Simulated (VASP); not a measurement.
A run of VASP 6.6.1 is set up as follows.

The input INCAR:

```
PREC = Accurate
ENCUT = 600
EDIFF = 1E-6
ISMEAR = 0
SIGMA = 0.02
LREAL = F
LASPH = T
NELM = 120
ALGO = Normal
ISIF = 2
LWAVE = F
LCHARG = T
GGA = PE
LELF = T
LVHAR = T
NBANDS = 28
GGA_COMPAT = F
```

The input KPOINTS:

```
regular mesh
0
Gamma
  6 6 6
```

File POSCAR:

```
BaZrO3
1.0
    4.2272125868      0.0000000000      0.0000000000
    0.0000000000      4.2272125868      0.0000000000
    0.0000000000      0.0000000000      4.2272125868
Ba Zr O
1 1 3
Direct
    0.0000000000      0.0000000000      0.0000000000
    0.5000000000      0.5000000000      0.5000000000
    0.5000000000      0.5000000000      0.0000000000
    0.0000000000      0.5000000000      0.5000000000
    0.5000000000      0.0000000000      0.5000000000
```

Potentials or basis: VASP PAW PBE potentials, release 64 (Ba_sv, Zr_sv, O).

The run is started by

```bash
$ cat potpaw_PBE.64/Ba_sv/POTCAR potpaw_PBE.64/Zr_sv/POTCAR potpaw_PBE.64/O/POTCAR > POTCAR
$ mpirun -np 1 vasp_std > vasp.out
```

(1) Estimate the band gap on the k mesh.

(2) What does it give for the pressure?

## Answers

(1) 3.13 eV (least direct gap 3.38 eV).

(2) 0.8 GPa.

Caveat: spin-orbit coupling is left out, which moves the levels of the heavy elements.

The PBE single point behind this (5 atoms in its input) took 31 s of wall time on one MPI rank of Intel Xeon 8481C. The host was shared with other jobs.
